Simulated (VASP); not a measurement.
Wanted: the native input for a VASP 6.6.1 run.

| Property | Result |
| --- | --- |
| Task | relaxation of cell and atoms |
| Functional | PBE |
| Potentials or basis | VASP PAW PBE potentials, release 64 (Li_sv) |
| Cutoff | 600 eV |
| k mesh | 12 × 12 × 16 |
| Occupations | gaussian, width 0.1 eV |
| Spin | no spin polarisation |
| Dipole correction | no |
| Further INCAR settings | ALGO = Fast; EDIFF = 1e-06; IBRION = 2; EDIFFG = -0.01; NSW = 100; ISIF = 3 |

The structure of Li lies in POSCAR:

```
Li
1.0
    2.4631048640     -4.2640472403      0.0000000000
    2.4631048640      4.2640472403      0.0000000000
    0.0000000000      0.0000000000      2.8915651824
Li
3
Direct
    0.6666360456      0.3333639544      0.5000000000
    0.3333639544      0.6666360456      0.5000000000
    0.0000000000      0.0000000000      0.0000000000
```

The cell was generated, and may not be a known phase.

The input as run:

INCAR

```
SYSTEM = Li
ALGO     = Fast           ! electronic algorithm
EDIFF    = 1E-6           ! SCF threshold, eV
EDIFFG   = -0.01          ! ionic threshold
ENCUT    = 600            ! plane-wave cutoff, eV
GGA      = PE             ! functional
IBRION   = 2              ! ionic algorithm
ISIF     = 3              ! what is computed and relaxed
ISMEAR   = 0              ! smearing method
LASPH    = .TRUE.         ! aspherical terms in the spheres
LCHARG   = .FALSE.        ! write CHGCAR
LREAL    = .FALSE.        ! projectors in reciprocal space
LWAVE    = .FALSE.        ! write WAVECAR
NELM     = 80             ! most SCF steps
NSW      = 100            ! ionic steps
PREC     = Accurate       ! precision mode
SIGMA    = 0.1            ! smearing width, eV
```

KPOINTS

```
k-points
0
G
  12 12 16
  0 0 0
```

Potentials or basis: VASP PAW PBE potentials, release 64 (Li_sv).

Command:

```console
$ cat potpaw_PBE.64/Li_sv/POTCAR > POTCAR
$ mpirun -np 1 vasp_std > vasp.out
```

Results of the run:

```
Relaxed volume                        : 20.09 Å³/atom
Relaxed cell                          : a = 4.907 Å, b = 4.907 Å, c = 2.889 Å, α = 90.00°, β = 90.00°, γ = 119.98°
Space group after relaxing (to 0.1 Å) : P6/mmm (No. 191)
Energy gained by relaxing             : 0.1 meV/atom
Ionic steps                           : 3
Pressure after relaxing               : 0.0 GPa
Band gap on the k mesh                : zero (an odd number of electrons rules out a gap without spin polarisation)
```

Caveat: the cutoff is under 1.25 times the usual one of these potentials, so pressure, stress and relaxed cells hold a basis-set (Pulay) error.

Run time: 2.2 min on 1 thread of Intel(R) Xeon(R) 6975P-C (Granite Rapids), on a shared host, peak memory 0.32 GiB.
